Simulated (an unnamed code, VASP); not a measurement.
## One calculation of CsAs3, two programs

File INCAR:

```
PREC = Accurate
ENCUT = 520
EDIFF = 1E-6
ISMEAR = 0
SIGMA = 0.1
LREAL = False
LASPH = True
NELM = 80
ALGO = Normal
ISIF = 2
LWAVE = False
LCHARG = False
GGA = PE
NBANDS = 34
```

The input KPOINTS:

```
Automatic mesh
0
Gamma
  3 3 4
```

POSCAR

```
CsAs3
1.0
    6.7473582900      0.0000000000      0.0000000000
   -3.3736791400      5.8433836800      0.0000000000
    0.0000000000      0.0000000000      5.4900586100
Cs As
2 6
Direct
    0.6666666700      0.3333333300      0.2500000000
    0.3333333300      0.6666666700      0.7500000000
    0.3349376000      0.1674688000      0.7500000000
    0.8325312000      0.1674688000      0.7500000000
    0.8325312000      0.6650624000      0.7500000000
    0.6650624000      0.8325312000      0.2500000000
    0.1674688000      0.8325312000      0.2500000000
    0.1674688000      0.3349376000      0.2500000000
```

Input for the unnamed code:

```yaml
crystal:
  lattice:
    - [6.74735829, 0.0, 0.0]
    - [-3.37367914, 5.84338368, 0.0]
    - [0.0, 0.0, 5.49005861]
  atoms:
    - { symbol: Cs, position: [0.66666667, 0.33333333, 0.25] }
    - { symbol: Cs, position: [0.33333333, 0.66666667, 0.75] }
    - { symbol: As, position: [0.3349376, 0.1674688, 0.75] }
    - { symbol: As, position: [0.8325312, 0.1674688, 0.75] }
    - { symbol: As, position: [0.8325312, 0.6650624, 0.75] }
    - { symbol: As, position: [0.6650624, 0.8325312, 0.25] }
    - { symbol: As, position: [0.1674688, 0.8325312, 0.25] }
    - { symbol: As, position: [0.1674688, 0.3349376, 0.25] }
basis:
  ecutwfc: 420
kpoints:
  mp_grid: { grid: [3, 3, 4] }
hamiltonian:
  xc: pbe
scf:
  occupations: { method: gaussian, width: 0.1 }
  lower_state_search: "off"
output:
  forces: true
  stress: true
  eigenvalues: true
```

Change from the starting cell: species swapped into the SbPd3 type (P6_3/mmc, No. 194).

Alike in both runs: task single point; functional PBE; k mesh 3 × 3 × 4; occupations gaussian, width 0.1 eV; no spin polarisation.

```csv
,VASP,unnamed code
version,VASP 6.6.1,unnamed code
potentials or method,"VASP PAW PBE potentials, release 64 (Cs_sv, As)","scalar-relativistic, plane waves, PAW"
plane-wave cutoff (eV),520,420
valence electrons in the cell,48,108
```

VASP gave:

| Quantity | Value |
| --- | --- |
| gap on the k mesh at the Fermi level (eV) | none |
| pressure (GPa) | -0.3 |
| traceless stress, the component that is largest in VASP (GPa) | -0.27 |
| rms of the force components (eV/Å) | 0.352 |

**Question.** Estimate the unnamed code's values.

**Answer.** gap on the k mesh at the Fermi level (eV): none; pressure (GPa): -0.5; traceless stress, the component that is largest in VASP (GPa): -0.33; rms of the force components (eV/Å): 0.351.

Atom by atom the forces differ by 0.001 eV/Å (rms over components). A gap of «none» marks a metal or a gap that the smearing closes. VASP's potentials hold 48 valence electrons a cell and the unnamed code's 108, so a difference there can come from the potentials and not from the codes.

Neither program's run includes spin-orbit coupling.

Time and hardware:

|  | unnamed code | VASP |
| --- | --- | --- |
| wall time | 14 s | not given |
| run on | 1 thread | 1 core |
| processor | Arm Neoverse N1 | Intel Xeon 6975P-C (Granite Rapids) |
| launch command | `dft run input.yaml --threads 1 --pin off --max-ram 2560MiB --backend cpu --events-out ev --progress --plain --runs-dir out` | `mpirun -np 1 vasp_std > vasp.out` |

Each run was timed once on a shared host, so it is rough. A run may also have computed things that aren't shown. The unnamed code was a development build. These times show the scale of the cost.
